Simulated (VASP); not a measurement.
Crystal: Cu3Sn.

```
Cu Sn
1.0
     4.36006    0.00000    0.00000
     2.18003    3.77592    0.00000
     2.18003    1.25864    3.55997
Cu Sn
3 1
Direct
  0.50000 0.50000 0.50000
  0.75000 0.75000 0.75000
  0.25000 0.25000 0.25000
  0.00000 0.00000 0.00000
```

| Quantity | Value |
| --- | --- |
| Program | VASP 6.6.1 |
| Task | relaxation of volume and atoms at fixed shape |
| Functional | LDA |
| Potentials or basis | VASP PAW LDA potentials, release 64 (Cu, Sn_d) |
| Cutoff | 600 eV |
| k mesh | 7 × 7 × 7 |
| Occupations | fermi-dirac, width 0.05 eV |
| Spin | no spin polarisation |

At the start: pressure -9.9 GPa; volume 14.65 Å³/atom.

Q: How do energy, volume and symmetry change on relaxing?

A: Over 3 steps the energy falls by 41.6 meV/atom and the volume is 13.43 Å³/atom (-8.3 %); space group Fm-3m (No. 225, to 0.1 Å) before and after.

The path:
| step | energy change (eV) | largest force (eV/Å) | pressure (GPa) | volume (Å³) |
| --- | --- | --- | --- | --- |
| 1 | 0.0000 | 0.0000 | -9.95 | 58.61 |
| 2 | -0.1103 | 0.0000 | 7.63 | 51.23 |
| 3 | -0.1663 | 0.0000 | -0.06 | 53.72 |

Final structure:
```yaml
crystal:
  lattice:
    - [4.23529, 0.00000, 0.00000]
    - [2.11764, 3.66787, 0.00000]
    - [2.11764, 1.22262, 3.45810]
  atoms:
    - { symbol: Cu, position: [0.50000, 0.50000, 0.50000] }
    - { symbol: Cu, position: [0.75000, 0.75000, 0.75000] }
    - { symbol: Cu, position: [0.25000, 0.25000, 0.25000] }
    - { symbol: Sn, position: [0.00000, 0.00000, 0.00000] }
```

The LDA cell relaxation behind this (4 atoms in its input) took 1.8 min of wall time on one MPI rank of Intel Xeon 8481C. Command: `mpirun -np 1 vasp_std > vasp.out`. The host was shared, so the time is rough.
